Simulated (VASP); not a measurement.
Set up this calculation in VASP 6.6.1, as the native input.

```yaml
Task: single point
Functional: PBEsol
Potentials_or_basis: VASP PAW PBE potentials, release 64 (Se, Ta_pv, B, As)
Cutoff: 420 eV
k_mesh: 12 × 12 × 1
Occupations: gaussian, width 0.04 eV
Spin: no spin polarisation
Dipole_correction: yes
Further_INCAR_settings: ALGO = Normal; EDIFF = 1e-06; NBANDS = 24; NELMDL = -8
```

The structure of TaBAsSe2 (an interface model) lies in POSCAR:

```
TaBAsSe2
1.0
    3.3815271938      0.0000000000      0.0000000000
   -1.6907635969      2.9284884534      0.0000000000
    0.0000000000      0.0000000000     21.5400000000
Se Ta B As
2 1 1 1
Direct
    0.6666666667      0.3333333333      0.3489822996
    0.6666666667      0.3333333333      0.5046853439
    0.3333333333      0.6666666667      0.4269819564
    0.3333333333      0.6666666667      0.6514798347
    0.0000000000      0.0000000000      0.6486505099
```

The input as run:

INCAR

```
SYSTEM = TaBAsSe2
  PREC = Accurate
  ENCUT = 420
  EDIFF = 1E-6
  ISMEAR = 0
  SIGMA = 0.04
  LREAL = .FALSE.
  LASPH = .TRUE.
  NELM = 120
  ALGO = Normal
  ISIF = 2
  LWAVE = .FALSE.
  LCHARG = .TRUE.
  LDIPOL = .TRUE.
  IDIPOL = 3
  DIPOL = 0.5 0.5 0.516
  GGA = PS
  LELF = .TRUE.
  LVHAR = .TRUE.
  LVACPOTAV = .TRUE.
  NBANDS = 24
  GGA_COMPAT = .FALSE.
  NELMDL = -8
```

KPOINTS

```
Automatic mesh
0
G
  12 12 1
  0 0 0
```

Potentials or basis: VASP PAW PBE potentials, release 64 (Se, Ta_pv, B, As).

The run is started by

```sh
$ cat potpaw_PBE.64/Se/POTCAR potpaw_PBE.64/Ta_pv/POTCAR potpaw_PBE.64/B/POTCAR potpaw_PBE.64/As/POTCAR > POTCAR
$ mpirun -np 1 vasp_std > vasp.out
```

Results of the run:

| Property | Result |
| --- | --- |
| Largest force | 0.101 eV/Å |
| Band gap on the k mesh | zero (an odd number of electrons rules out a gap without spin polarisation) |

Caveat: the PAW data sets were made with another functional, which shifts forces and pressure a little; spin-orbit coupling is left out, which moves the levels of the heavy elements; an odd number of electrons without spin polarisation forces a metal; a magnetic or distorted state may lie lower.

Run time: 2.3 min on 1 thread of Intel(R) Xeon(R) Processor (Emerald Rapids), with other jobs on the host, peak memory 0.32 GiB.
